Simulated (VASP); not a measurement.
# Ir (P-1) in VASP: single point with LDA

Aim: the single point of Ir with LDA.

All numbers are computed with VASP 6.6.1; they aren't measurements. Logs are shortened: lines on timing, memory, paths and dates and some standing lists are left out, and cuts for length are marked.

### Step 1. The cell of the first run

The typed cell holds 1 atom: a = 2.604 Å, b = 2.399 Å, c = 2.709 Å, α = 66.19°, β = 68.51°, γ = 65.12°.

### Step 2. Single point, LDA (engineering shear strain xz -0.2200, engineering shear strain yz -0.0733)

INCAR reads:

```
SYSTEM = Ir
PREC = Accurate
ENCUT = 560
EDIFF = 1E-6
ISMEAR = 0
SIGMA = 0.15
LREAL = .FALSE.
LASPH = .TRUE.
NELM = 120
ALGO = Normal
ISIF = 2
LWAVE = .FALSE.
LCHARG = .FALSE.
GGA = CA
NBANDS = 14
GGA_COMPAT = .FALSE.
```

KPOINTS reads:

```
regular mesh
0
G
  20 20 20
  0 0 0
```

POSCAR reads:

```
Ir
1.0
   -0.2095946661      1.8355729238      1.8355729238
    1.6958113896     -0.0698331319      1.6958113896
    1.9054060557      1.9054060557     -0.2794277981
Ir
1
Direct
    0.0000000000      0.0000000000      0.0000000000
```

Potentials or basis: VASP PAW LDA potentials, release 64 (Ir_sv_GW).

The run is started by

```bash
$ cat potpaw_LDA.64/Ir_sv_GW/POTCAR > POTCAR
$ mpirun -np 1 vasp_std > vasp.out
```

OUTCAR:

```text
SYSTEM = Ir
   PREC = Accurate
   ENCUT = 560
   EDIFF = 1E-6
   ISMEAR = 0
   LREAL = .FALSE.
   LASPH = .TRUE.
   NELM = 120
   ISIF = 2
   GGA = CA

 ion  position               nearest neighbor table
   1  0.000  0.000  0.000-

  LATTYP: Found a triclinic cell.
 ALAT       =     4.2186908314
 B/A-ratio  =     0.5687205024
 C/A-ratio  =     0.7091957956
 COS(alpha) =     0.0006793641
 COS(beta)  =     0.3329335998
 COS(gamma) =     0.8284756488

  Lattice vectors:

 A1 = (  -1.4862167235,  -1.7657397919,  -3.5313843134)
 A2 = (  -1.6958113896,   0.0698331319,  -1.6958113896)
 A3 = (   2.1150007218,   0.0698331319,  -2.1150007219)

Analysis of symmetry for initial positions (statically):
=====================================================================
 Subroutine PRICEL returns:
 Original cell was already a primitive cell.

 Routine SETGRP: Setting up the symmetry group for a
 triclinic supercell.

 Subroutine GETGRP returns: Found  2 space group operations
 (whereof  2 operations were pure point group operations)
 out of a pool of  2 trial point group operations.

The static configuration has the point symmetry S_2 .

Analysis of symmetry for dynamics (positions and initial velocities):
=====================================================================
 Subroutine PRICEL returns:
 Original cell was already a primitive cell.

 Routine SETGRP: Setting up the symmetry group for a
 triclinic supercell.

 Subroutine GETGRP returns: Found  2 space group operations
 (whereof  2 operations were pure point group operations)
 out of a pool of  2 trial point group operations.

The dynamic configuration has the point symmetry S_2 .

 Subroutine INISYM returns: Found  2 space group operations
 (whereof  2 operations are pure point group operations),
 and found     1 'primitive' translations

----------------------------------------------------------------------------------------

                                     Primitive cell

  volume of cell :      13.6494

  direct lattice vectors                    reciprocal lattice vectors
    -0.209594666  1.835572924  1.835572924    -0.235298806  0.271444634  0.246476835
     1.695811390 -0.069833132  1.695811390     0.293815942 -0.251947788  0.285497125
     1.905406056  1.905406056 -0.279427798     0.237443459  0.254092441 -0.226979989

  length of vectors
     2.604339809  2.399255969  2.709100288     0.435658751  0.480951249  0.415285782

  position of ions in fractional coordinates (direct lattice)
     0.000000000  0.000000000  0.000000000

  ion indices of the primitive-cell ions
   primitive index   ion index
                 1           1

----------------------------------------------------------------------------------------

 KPOINTS: regular mesh

Automatic generation of k-mesh.
 Grid dimensions read from file:
 generate k-points for:   20   20   20

 Generating k-lattice:

  Cartesian coordinates                     Fractional coordinates (reciprocal lattice)
    -0.011764940  0.013572232  0.012323842     0.050000000  0.000000000 -0.000000000
     0.014690797 -0.012597389  0.014274856     0.000000000  0.050000000  0.000000000
     0.011872173  0.012704622 -0.011348999     0.000000000  0.000000000  0.050000000

  Length of vectors
     0.021782938  0.024047562  0.020764289

  Shift w.r.t. Gamma in fractional coordinates (k-lattice)
     0.000000000  0.000000000  0.000000000

 Subroutine IBZKPT returns following result:
 ===========================================

 Found   4004 irreducible k-points:

 Following reciprocal coordinates:
            Coordinates               Weight
  0.000000  0.000000  0.000000      1.000000
  0.050000  0.000000 -0.000000      2.000000
  0.100000  0.000000 -0.000000      2.000000
  0.150000  0.000000 -0.000000      2.000000
  0.200000  0.000000 -0.000000      2.000000
  0.250000  0.000000 -0.000000      2.000000
[... 16 lines left out ...]
 -0.450000  0.050000  0.000000      2.000000
 -0.400000  0.050000  0.000000      2.000000
 [... further k-points ...]
   k-points           NKPTS =   4004   k-points in BZ     NKDIM =   4004   number of bands    NBANDS=     14
   number of dos      NEDOS =    301   number of ions     NIONS =      1
   total plane-waves  NPLWV =   9600
   dimension x,y,z NGX =    20 NGY =   20 NGZ =   24
   dimension x,y,z NGXF=    40 NGYF=   40 NGZF=   48
   ions per type =               1
   NGX,Y,Z   is equivalent  to a cutoff of  12.77, 13.86, 14.73 a.u.
   NGXF,Y,Z  is equivalent  to a cutoff of  25.53, 27.72, 29.46 a.u.
 SYSTEM =  Ir
   PREC   = accura    normal or accurate (medium, high low for compatibility)
   ISTART =      0    job   : 0-new  1-cont  2-samecut
   ICHARG =      2    charge: 1-file 2-atom 10-const
   ISPIN  =      1    spin polarized calculation?
   LNONCOLLINEAR =      F non collinear calculations
   LSORBIT =      F    spin-orbit coupling
   LASPH  =      T    aspherical Exc in radial PAW
   ENCUT  =  560.0 eV  41.16 Ry    6.42 a.u.   5.03  4.63  5.23*2*pi/ulx,y,z
   NELM   =    120;   NELMIN=  2; NELMDL= -5     # of ELM steps
   EDIFF  = 0.1E-05   stopping-criterion for ELM
   LREAL  =      F    real-space projection
   EDIFFG = 0.1E-04   stopping-criterion for IOM
   NSW    =      0    number of steps for IOM
   IBRION =     -1    ionic relax: 0-MD 1-quasi-New 2-CG
   NFREE  =      0    steps in history (QN), initial steepest desc. (CG)
   ISIF   =      2    stress and relaxation
   ISYM   =      2    0-nonsym 1-usesym 2-fastsym
   POTIM  = 0.5000    time-step for ionic-motion
   TEBEG  =    0.0;   TEEND  =   0.0 temperature during run
   PSTRESS=    0.0 pullay stress
   NELECT =      17.0000    total number of electrons
   NUPDOWN=      -1.0000    fix difference up-down
   EMIN   =  10.00;   EMAX   =-10.00  energy-range for DOS
   EFERMI =   0.00;   METHOD = LEGACY
   ISMEAR =     0;   SIGMA  =   0.15  broadening in eV -4-tet -1-fermi 0-gaus
   EFERMI_NEDOS =   21; number of points for ismear=-14 and -15
   IALGO  =     38    algorithm
   IMIX   =      4    mixing-type and parameters
     AMIX     =   0.40;   BMIX     =  1.00
     AMIX_MAG =   1.60;   BMIX_MAG =  1.00
  volume/ion in A,a.u.               =      13.65        92.11
  Fermi-wavevector in a.u.,A,eV,Ry     =   1.761379  3.328524 42.211494  3.102457
  Thomas-Fermi vector in A             =   2.829960
   LORBIT       =      0    0 simple, 1 ext, 2 COOP (PROOUT), +10 PAW based schemes
   GGA     = CA    functional components
   LHFCALC =     F    Hartree Fock is set to
   AEXX    =    0.0000 exact exchange contribution
   IVDW    =     0    specifies the selected vdW correction
   LEPSILON=     F    determine dielectric tensor
   LRPA    =     F    only Hartree local field effects (RPA)
 non-spin polarized calculation
 Gauss-broadening in eV      SIGMA  =   0.15
  energy-cutoff  :      560.00
  volume of cell :       13.65
 maximum number of plane-waves:       426
   NGX = 11   NGY =  9   NGZ = 11

 number of electron      17.0000000 magnetization

 Free energy of the ion-electron system (eV)
  ---------------------------------------------------
  ext. energy  EPLUGINS =         0.00000000
  ---------------------------------------------------
  free energy    TOTEN  =       -10.21949393 eV

  energy without entropy =      -10.20559571  energy(sigma->0) =      -10.21254482

 E-fermi :  13.1920     XC(G=0): -14.9655

 val. band max:       13.1916016139   @ k =   0.4500   0.3500   0.3000
 cond. band min:      13.1923931350   @ k =   0.0000   0.4500  -0.0000
 fundamental gap:      0.0007915211
 Fermi energy:        13.1919546661

 k-point     1 :       0.0000    0.0000    0.0000
  band No.  band energies     occupation
      1     -79.2656      2.00000
      2     -35.9431      2.00000
      3     -35.8554      2.00000
      4     -35.6915      2.00000
      5       1.9191      2.00000
      6       7.5100      2.00000
      7       7.8939      2.00000
      8      11.3467      2.00000
      9      12.7892      1.99985
     10      12.8177      1.99958
     11      26.4864      0.00000
     12      29.6976      0.00000
     13      33.0838      0.00000
     14      37.0988      0.00000

 k-point     2 :       0.0500    0.0000   -0.0000
  band No.  band energies     occupation
      1     -79.2638      2.00000
      2     -35.9447      2.00000
      3     -35.8762      2.00000
      4     -35.6949      2.00000
      5       2.0237      2.00000
      6       7.5422      2.00000
      7       7.8722      2.00000
      8      11.3972      2.00000
      9      12.7279      1.99999
     10      12.8012      1.99977
     11      26.6652      0.00000
     12      29.6444      0.00000
     13      32.9337      0.00000
     14      37.1764      0.00000

 k-point     3 :       0.1000    0.0000   -0.0000
  band No.  band energies     occupation
      1     -79.2585      2.00000
      2     -35.9657      2.00000
      3     -35.9198      2.00000
      4     -35.7044      2.00000
      5       2.3262      2.00000
      6       7.6143      2.00000
      7       7.8368      2.00000
      8      11.5393      2.00000
      9      12.5666      2.00000
     10      12.7655      1.99994
     11      27.1650      0.00000
     12      29.3067      0.00000
     13      32.8662      0.00000
     14      37.5094      0.00000
[... 324 lines left out ...]
 k-point    23 :      -0.4500    0.0500    0.0000
  band No.  band energies     occupation
      1     -79.1936      2.00000
      2     -36.7531      2.00000
      3     -35.9206      2.00000
      4     -35.8518      2.00000
      5       4.7032      2.00000
      6       7.6565      2.00000
      7      11.1871      2.00000
      8      11.4439      2.00000
      9      12.8081      1.99970
     10      15.3726      0.00000
     11      20.5484      0.00000
     12      27.6084      0.00000
     13      31.6195      0.00000
     14      36.0173      0.00000

 k-point    24 :      -0.4000    0.0500    0.0000
  band No.  band energies     occupation
      1     -79.1973      2.00000
      2     -36.7051      2.00000
      3     -35.9204      2.00000
      4     -35.8470      2.00000
      5       4.6929      2.00000
      6       7.6990      2.00000
      7      10.6301      2.00000
      8      11.3981      2.00000
      9      12.6918      2.00000
     10      15.0881      0.00000
     11      21.3880      0.00000
     12      27.9519      0.00000
     13      32.0903      0.00000
     14      36.5989      0.00000

 [... further k-points ...]

------------------------ aborting loop because EDIFF is reached ----------------------------------------

  FORCE on cell =-STRESS in cart. coord.  units (eV):
  Direction    XX          YY          ZZ          XY          YZ          ZX
  --------------------------------------------------------------------------------------
  -------------------------------------------------------------------------------------
  Total        3.4394246      0.2067325      3.8142876      0.0488794      1.4762347      5.2436922
  in kB      403.7213117     24.2663595    447.7229052      5.7374857    173.2811348    615.5071001
  external PRESSURE =     291.9035255 kB  Pullay stress =       0.0000000 kB

 VOLUME and BASIS-vectors are now :
 -----------------------------------------------------------------------------
  energy-cutoff  :      560.00
  volume of cell :       13.65
      direct lattice vectors                 reciprocal lattice vectors
    -0.209594666  1.835572924  1.835572924    -0.235298806  0.271444634  0.246476835
     1.695811390 -0.069833132  1.695811390     0.293815942 -0.251947788  0.285497125
     1.905406056  1.905406056 -0.279427798     0.237443459  0.254092441 -0.226979989

 POSITION                                       TOTAL-FORCE (eV/Angst)
 -----------------------------------------------------------------------------------
      0.00000      0.00000      0.00000        -0.000000      0.000000     -0.000000
 -----------------------------------------------------------------------------------
    total drift:                                0.000000     -0.000000     -0.000000

  FREE ENERGIE OF THE ION-ELECTRON SYSTEM (eV)
  ---------------------------------------------------
  free  energy   TOTEN  =       -10.2194939307 eV

  energy  without entropy=      -10.2055957143  energy(sigma->0) =      -10.21254482
```

It took 5.7 min on 1 thread of Intel Xeon 6975P-C (Granite Rapids), shared host; peak memory 0.92 GiB.

Results:

- Free energy: -10.2195 eV
- Pressure: 29.2 GPa
- Band gap on the k mesh: zero (an odd number of electrons rules out a gap without spin polarisation)

Levels at points of the mesh, in eV from the Fermi level:
```csv
k point,band 5,band 6,band 7,band 8,band 9,band 10,band 11,band 12
"(0.00, 0.00, 0.00)",-11.27,-5.68,-5.30,-1.85,-0.40,-0.37,13.29,16.51
"(0.50, 0.00, 0.00)",-8.63,-5.61,-1.72,-1.22,-0.68,1.96,7.24,14.07
"(0.00, 0.50, 0.00)",-8.21,-5.78,-2.31,0.00,0.32,1.71,10.01,13.30
"(0.50, 0.50, 0.00)",-8.28,-7.57,0.15,1.06,2.38,2.71,11.81,12.35
"(0.00, 0.00, 0.50)",-8.82,-5.39,-2.10,-1.85,-0.11,1.62,5.86,14.57
"(0.50, 0.00, 0.50)",-8.51,-7.70,1.29,1.87,1.91,2.12,8.17,11.19
"(0.00, 0.50, 0.50)",-8.21,-7.68,0.27,1.30,2.33,2.45,10.75,12.28
"(0.50, 0.50, 0.50)",-8.23,-5.70,-3.24,0.84,1.27,2.42,10.89,12.49
```

Caveat: the cell differs from its parent crystal (engineering shear strain xz -0.2200, engineering shear strain yz -0.0733); the stress differs along the axes, from 2 to 45 GPa; spin-orbit coupling is left out, which moves the levels of the heavy elements.
